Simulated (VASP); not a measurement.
Write the native input for VASP 6.6.1 that does the following.

```yaml
Task: relaxation of cell and atoms
Functional: PBE
Potentials_or_basis: VASP PAW PBE potentials, release 64 (Nd_3, Tl_d, P), 4f in core
Cutoff: 500 eV
k_mesh: 4 × 4 × 3
Occupations: gaussian, width 0.2 eV
Spin: no spin polarisation
Dipole_correction: no
Further_INCAR_settings: ALGO = Normal; EDIFF = 1e-07; IBRION = 2; EDIFFG = -0.08; NSW = 36; ISIF = 3
```

The structure of NdTl2P3 lies in POSCAR:

```
NdTl2P3
1.0
    5.4383210400      0.0000000000      0.0000000000
   -2.7191605200      4.7097241800      0.0000000000
    0.0000000000      0.0000000000      6.9565282100
Nd Tl P
1 2 3
Direct
    0.3333333300      0.6666666700      0.0000000000
    0.6666666700      0.3333333300      0.5000000000
    0.3333333300      0.6666666700      0.5000000000
    0.6666666700      0.3333333300      0.0000000000
    0.0000000000      0.0000000000      0.0000000000
    0.0000000000      0.0000000000      0.5000000000
```

The cell was generated, and may not be a known phase.

One way to write it, as run:

INCAR

```
SYSTEM = NdTl2P3
PREC = Accurate ; ENCUT = 500
EDIFF = 1E-7 ; ISMEAR = 0
SIGMA = 0.2 ; LREAL = .False.
LASPH = .True. ; NELM = 200
ALGO = Normal ; ISIF = 3
LWAVE = .False. ; LCHARG = .False.
GGA = PE ; IBRION = 2
NSW = 36 ; EDIFFG = -0.08
GGA_COMPAT = .False. ; NELMIN = 4
LMAXMIX = 6
```

KPOINTS

```
regular mesh
0
Gamma
  4 4 3
  0 0 0
```

Potentials or basis: VASP PAW PBE potentials, release 64 (Nd_3, Tl_d, P), 4f in core.

Command:

```console
$ cat potpaw_PBE.64/Nd_3/POTCAR potpaw_PBE.64/Tl_d/POTCAR potpaw_PBE.64/P/POTCAR > POTCAR
$ mpirun -np 1 vasp_std > vasp.out
```

It gave:

```
Relaxed volume                        : 25.06 Å³/atom
Relaxed cell                          : a = 5.303 Å, b = 5.303 Å, c = 6.173 Å, α = 90.00°, β = 90.00°, γ = 120.00°
Space group after relaxing (to 0.1 Å) : P-6m2 (No. 187)
Energy gained by relaxing             : 91.4 meV/atom
Ionic steps                           : 8
Pressure after relaxing               : -0.4 GPa
Band gap on the k mesh                : zero (bands 26 and 27 overlap by 0.59 eV)
```

Caveat: the volume moved by over 15 % at a fixed basis, so the end points are rough; spin-orbit coupling is left out, which moves the levels of the heavy elements; the 4f electrons are frozen in the core, so they carry no moment and show no levels.

Wall time 5.8 min on 1 thread of Intel(R) Xeon(R) Platinum 8488C (Sapphire Rapids) (shared host), peak memory 0.32 GiB.
